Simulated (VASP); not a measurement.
# SnO in VASP: notebook

SnO is run at these levels: PBE+D3(BJ); tasks: single point.

All numbers are computed with VASP 6.6.1; they aren't measurements. Logs are shortened: lines on timing, memory, paths and dates and some standing lists are left out, and cuts for length are marked.

### Step 1. The cell of the first run

The cell holds a slab with vacuum, 8 atoms: a = 3.820 Å, b = 3.820 Å, c = 22.226 Å, α = 90.00°, β = 90.00°, γ = 90.00°.

### Step 2. Single point, PBE+D3(BJ) (layers slid over each other)

INCAR

```
SYSTEM = SnO
PREC = Accurate
ENCUT = 1000
EDIFF = 1E-6
ISMEAR = 0
SIGMA = 0.05
LREAL = .False.
LASPH = .True.
NELM = 120
ALGO = Normal
ISIF = 2
LWAVE = .False.
LCHARG = .False.
LDIPOL = .True.
IDIPOL = 3
DIPOL = 0.5 0.5 0.394
GGA = PE
IVDW = 12
NBANDS = 50
GGA_COMPAT = .False.
NELMDL = -8
```

KPOINTS

```
regular mesh
0
Gamma
  7 7 1
  0 0 0
```

POSCAR

```
SnO
1.0
    3.8201715376      0.0000000000      0.0000000000
    0.0000000000      3.8201715376      0.0000000000
    0.0000000000      0.0000000000     22.2260699824
Sn O
4 4
Direct
    0.5000000000      0.0000000000      0.2024649434
    0.0000000000      0.5000000000      0.3087831091
    0.1250000000      0.6250000000      0.4784037394
    0.6250000000      0.1250000000      0.5847219051
    0.0000000000      0.0000000000      0.2556240262
    0.5000000000      0.5000000000      0.2556240262
    0.6250000000      0.6250000000      0.5315628222
    0.1250000000      0.1250000000      0.5315628222
```

Potentials or basis: VASP PAW PBE potentials, release 64 (Sn_d, O_h).

Launch:

```bash
cat potpaw_PBE.64/Sn_d/POTCAR potpaw_PBE.64/O_h/POTCAR > POTCAR
mpirun -np 1 vasp_std > vasp.out
```

OUTCAR:

```text
SYSTEM = SnO
   PREC = Accurate
   ENCUT = 1000
   EDIFF = 1E-6
   ISMEAR = 0
   LREAL = .False.
   LASPH = .True.
   NELM = 120
   ISIF = 2
   GGA = PE
   IVDW = 12
   NELMDL = -8
 IVDW          = 12

 ion  position               nearest neighbor table
   1  0.500  0.000  0.202-   5 2.25   6 2.25   6 2.25   5 2.25   2 3.59   2 3.59   2 3.59   2 3.59

   2  0.000  0.500  0.309-   5 2.25   6 2.25   5 2.25   6 2.25   1 3.59   1 3.59   1 3.59   1 3.59

   3  0.125  0.625  0.478-   7 2.25   8 2.25   8 2.25   7 2.25   4 3.59   4 3.59   4 3.59   4 3.59

   4  0.625  0.125  0.585-   7 2.25   8 2.25   7 2.25   8 2.25   3 3.59   3 3.59   3 3.59   3 3.59

   5  0.000  0.000  0.256-   1 2.25   1 2.25   2 2.25   2 2.25
   6  0.500  0.500  0.256-   1 2.25   1 2.25   2 2.25   2 2.25
   7  0.625  0.625  0.532-   3 2.25   3 2.25   4 2.25   4 2.25
   8  0.125  0.125  0.532-   3 2.25   3 2.25   4 2.25   4 2.25

  LATTYP: Found a simple tetragonal cell.
 ALAT       =     3.8201715376
 C/A-ratio  =     5.8180816656

  Lattice vectors:

 A1 = (   3.8201715376,   0.0000000000,   0.0000000000)
 A2 = (   0.0000000000,   3.8201715376,   0.0000000000)
 A3 = (   0.0000000000,   0.0000000000,  22.2260699824)

Analysis of symmetry for initial positions (statically):
=====================================================================
 Subroutine PRICEL returns:
 Original cell was already a primitive cell.

 Routine SETGRP: Setting up the symmetry group for a
 simple tetragonal supercell.

 Subroutine GETGRP returns: Found  4 space group operations
 (whereof  1 operations were pure point group operations)
 out of a pool of 16 trial point group operations.

The static configuration has the point symmetry C_1 .
 The point group associated with its full space group is C_2h.

Analysis of symmetry for dynamics (positions and initial velocities):
=====================================================================
 Subroutine PRICEL returns:
 Original cell was already a primitive cell.

 Routine SETGRP: Setting up the symmetry group for a
 simple tetragonal supercell.

 Subroutine GETGRP returns: Found  4 space group operations
 (whereof  1 operations were pure point group operations)
 out of a pool of 16 trial point group operations.

The dynamic configuration has the point symmetry C_1 .
 The point group associated with its full space group is C_2h.

 Subroutine INISYM returns: Found  4 space group operations
 (whereof  1 operations are pure point group operations),
 and found     1 'primitive' translations

----------------------------------------------------------------------------------------

                                     Primitive cell

  volume of cell :     324.3608

  direct lattice vectors                    reciprocal lattice vectors
     3.820171538  0.000000000  0.000000000     0.261768350  0.000000000  0.000000000
     0.000000000  3.820171538  0.000000000     0.000000000  0.261768350  0.000000000
     0.000000000  0.000000000 22.226069982     0.000000000  0.000000000  0.044992210

  length of vectors
     3.820171538  3.820171538 22.226069982     0.261768350  0.261768350  0.044992210

  position of ions in fractional coordinates (direct lattice)
     0.500000000  0.000000000  0.202464943
     0.000000000  0.500000000  0.308783109
     0.125000000  0.625000000  0.478403739
     0.625000000  0.125000000  0.584721905
     0.000000000  0.000000000  0.255624026
     0.500000000  0.500000000  0.255624026
     0.625000000  0.625000000  0.531562822
     0.125000000  0.125000000  0.531562822

  ion indices of the primitive-cell ions
   primitive index   ion index
                 1           1
                 2           2
                 3           3
                 4           4
                 5           5
                 6           6
                 7           7
                 8           8

----------------------------------------------------------------------------------------

 KPOINTS: regular mesh

Automatic generation of k-mesh.
 Grid dimensions read from file:
 generate k-points for:    7    7    1

 Generating k-lattice:

  Cartesian coordinates                     Fractional coordinates (reciprocal lattice)
     0.037395479  0.000000000  0.000000000     0.142857143  0.000000000  0.000000000
     0.000000000  0.037395479  0.000000000     0.000000000  0.142857143  0.000000000
     0.000000000  0.000000000  0.044992210     0.000000000  0.000000000  1.000000000

  Length of vectors
     0.037395479  0.037395479  0.044992210

  Shift w.r.t. Gamma in fractional coordinates (k-lattice)
     0.000000000  0.000000000  0.000000000

 Subroutine IBZKPT returns following result:
 ===========================================

 Found     16 irreducible k-points:

 Following reciprocal coordinates:
            Coordinates               Weight
  0.000000  0.000000  0.000000      1.000000
  0.142857  0.000000  0.000000      4.000000
  0.285714  0.000000  0.000000      4.000000
  0.428571  0.000000  0.000000      4.000000
  0.142857  0.142857  0.000000      2.000000
 -0.142857  0.142857  0.000000      2.000000
[... 8 lines left out ...]
  0.428571  0.428571  0.000000      2.000000
 -0.428571  0.428571  0.000000      2.000000
   k-points           NKPTS =     16   k-points in BZ     NKDIM =     16   number of bands    NBANDS=     50
   number of dos      NEDOS =    301   number of ions     NIONS =      8
   total plane-waves  NPLWV = 384000
   dimension x,y,z NGX =    40 NGY =   40 NGZ =  240
   dimension x,y,z NGXF=    80 NGYF=   80 NGZF=  480
   ions per type =               4   4
   NGX,Y,Z   is equivalent  to a cutoff of  17.41, 17.41, 17.95 a.u.
   NGXF,Y,Z  is equivalent  to a cutoff of  34.81, 34.81, 35.90 a.u.
 SYSTEM =  SnO
   PREC   = accura    normal or accurate (medium, high low for compatibility)
   ISTART =      0    job   : 0-new  1-cont  2-samecut
   ICHARG =      2    charge: 1-file 2-atom 10-const
   ISPIN  =      1    spin polarized calculation?
   LNONCOLLINEAR =      F non collinear calculations
   LSORBIT =      F    spin-orbit coupling
   LASPH  =      T    aspherical Exc in radial PAW
   ENCUT  = 1000.0 eV  73.50 Ry    8.57 a.u.   9.85  9.85 57.31*2*pi/ulx,y,z
   NELM   =    120;   NELMIN=  2; NELMDL= -8     # of ELM steps
   EDIFF  = 0.1E-05   stopping-criterion for ELM
   LREAL  =      F    real-space projection
   EDIFFG = 0.1E-04   stopping-criterion for IOM
   NSW    =      0    number of steps for IOM
   IBRION =     -1    ionic relax: 0-MD 1-quasi-New 2-CG
   NFREE  =      0    steps in history (QN), initial steepest desc. (CG)
   ISIF   =      2    stress and relaxation
   ISYM   =      2    0-nonsym 1-usesym 2-fastsym
   POTIM  = 0.5000    time-step for ionic-motion
   TEBEG  =    0.0;   TEEND  =   0.0 temperature during run
   PSTRESS=    0.0 pullay stress
   NELECT =      80.0000    total number of electrons
   NUPDOWN=      -1.0000    fix difference up-down
   EMIN   =  10.00;   EMAX   =-10.00  energy-range for DOS
   EFERMI =   0.00;   METHOD = LEGACY
   ISMEAR =     0;   SIGMA  =   0.05  broadening in eV -4-tet -1-fermi 0-gaus
   EFERMI_NEDOS =   21; number of points for ismear=-14 and -15
   IALGO  =     38    algorithm
   IMIX   =      4    mixing-type and parameters
     AMIX     =   0.40;   BMIX     =  1.00
     AMIX_MAG =   1.60;   BMIX_MAG =  1.00
  volume/ion in A,a.u.               =      40.55       273.61
  Fermi-wavevector in a.u.,A,eV,Ry     =   1.026665  1.940115 14.341094  1.054041
  Thomas-Fermi vector in A             =   2.160569
   LORBIT       =      0    0 simple, 1 ext, 2 COOP (PROOUT), +10 PAW based schemes
   GGA     = PE    functional components
   LHFCALC =     F    Hartree Fock is set to
   AEXX    =    0.0000 exact exchange contribution
   IVDW    =    12    specifies the selected vdW correction
   LEPSILON=     F    determine dielectric tensor
   LRPA    =     F    only Hartree local field effects (RPA)
 non-spin polarized calculation
 Gauss-broadening in eV      SIGMA  =   0.05
  energy-cutoff  :     1000.00
  volume of cell :      324.36
 maximum number of plane-waves:     23352
   NGX = 19   NGY = 19   NGZ =115

 dipolmoment           0.000000      0.000000     -0.000012 electrons x Angstroem

 number of electron      79.9999988 magnetization

 dipolmoment           0.000000      0.000000      0.000000 electrons x Angstroem

 Free energy of the ion-electron system (eV)
  ---------------------------------------------------
  ext. energy  EPLUGINS =         0.00000000
  ---------------------------------------------------
  free energy    TOTEN  =       -45.06991425 eV

  energy without entropy =      -45.06991425  energy(sigma->0) =      -45.06991425

 E-fermi :   0.3632     XC(G=0):  -5.2582

 val. band max:        0.0768105064   @ k =  -0.1429   0.1429   0.0000
 cond. band min:       2.1512488791   @ k =   0.4286   0.0000   0.0000
 fundamental gap:      2.0744383727
 Fermi energy:         0.3632383609

 k-point     1 :       0.0000    0.0000    0.0000
  band No.  band energies     occupation
      1     -20.9397      2.00000
      2     -20.9395      2.00000
      3     -20.5796      2.00000
      4     -20.5795      2.00000
      5     -20.5451      2.00000
      6     -20.5448      2.00000
[... 42 lines left out ...]
     49       5.3281      0.00000
     50       5.3406      0.00000

 k-point     2 :       0.1429    0.0000    0.0000
  band No.  band energies     occupation
      1     -20.9309      2.00000
      2     -20.9306      2.00000
      3     -20.5807      2.00000
      4     -20.5802      2.00000
      5     -20.5465      2.00000
      6     -20.5449      2.00000
[... 734 lines left out ...]
 k-point    16 :      -0.4286    0.4286    0.0000
  band No.  band energies     occupation
      1     -20.8823      2.00000
      2     -20.8812      2.00000
      3     -20.8692      2.00000
      4     -20.8670      2.00000
      5     -20.5463      2.00000
      6     -20.5459      2.00000
[... 42 lines left out ...]
     49       5.8885      0.00000
     50       6.3396      0.00000

------------------------ aborting loop because EDIFF is reached ----------------------------------------

 vacuum level on the upper side and lower side of the slab       (xc-potential included)        -0.134        -0.135

 Edisp (eV)   -1.27573

 E8    (eV) :    -0.5639

  FORCE on cell =-STRESS in cart. coord.  units (eV):
  Direction    XX          YY          ZZ          XY          YZ          ZX
  --------------------------------------------------------------------------------------
  -------------------------------------------------------------------------------------
  Total       0.52954     0.52954     1.32092     0.04398     0.49276     0.49276
  in kB       2.61566     2.61566     6.52467     0.21726     2.43400     2.43399
  external pressure =        3.92 kB  Pullay stress =        0.00 kB

 VOLUME and BASIS-vectors are now :
 -----------------------------------------------------------------------------
  energy-cutoff  :     1000.00
  volume of cell :      324.36
      direct lattice vectors                 reciprocal lattice vectors
     3.820171538  0.000000000  0.000000000     0.261768350  0.000000000  0.000000000
     0.000000000  3.820171538  0.000000000     0.000000000  0.261768350  0.000000000
     0.000000000  0.000000000 22.226069982     0.000000000  0.000000000  0.044992210

 POSITION                                       TOTAL-FORCE (eV/Angst)
 -----------------------------------------------------------------------------------
      1.91009      0.00000      4.50000        -0.009375     -0.009375     -0.071330
      0.00000      1.91009      6.86303        -0.062981     -0.062981     -0.163870
      0.47752      2.38761     10.63303         0.062981      0.062981      0.163870
      2.38761      0.47752     12.99607         0.009375      0.009375      0.071330
      0.00000      0.00000      5.68152         0.018793     -0.047387     -0.009212
      1.91009      1.91009      5.68152        -0.047387      0.018793     -0.009212
      2.38761      2.38761     11.81455         0.047387     -0.018793      0.009212
      0.47752      0.47752     11.81455        -0.018793      0.047387      0.009212
 -----------------------------------------------------------------------------------
    total drift:                                0.000000      0.000000      0.000010

  FREE ENERGIE OF THE ION-ELECTRON SYSTEM (eV)
  ---------------------------------------------------
  free  energy   TOTEN  =       -46.3456444080 eV

  energy  without entropy=      -46.3456444080  energy(sigma->0) =      -46.34564441

 vacuum level on the upper side and lower side of the slab         4.949         4.949
```

It took 18 min on 1 thread of Intel Xeon Platinum 8488C (Sapphire Rapids), shared host; peak memory 1 GiB.

Results:

* Free energy: -46.3456 eV
* Largest force: 0.187 eV/Å
* Band gap on the k mesh: 2.07 eV (least direct gap 2.33 eV)
* Dispersion energy per atom: -0.159 eV

Forces on the atoms (eV/Å):
```
Sn  -0.009 -0.009 -0.071
Sn  -0.063 -0.063 -0.164
Sn   0.063  0.063  0.164
Sn   0.009  0.009  0.071
O    0.019 -0.047 -0.009
O   -0.047  0.019 -0.009
O    0.047 -0.019  0.009
O   -0.019  0.047  0.009
```

Caveat: the cell differs from its parent crystal (layers slid over each other); spin-orbit coupling is left out, which moves the levels of the heavy elements.

(Part 1 of 2 ends here.)
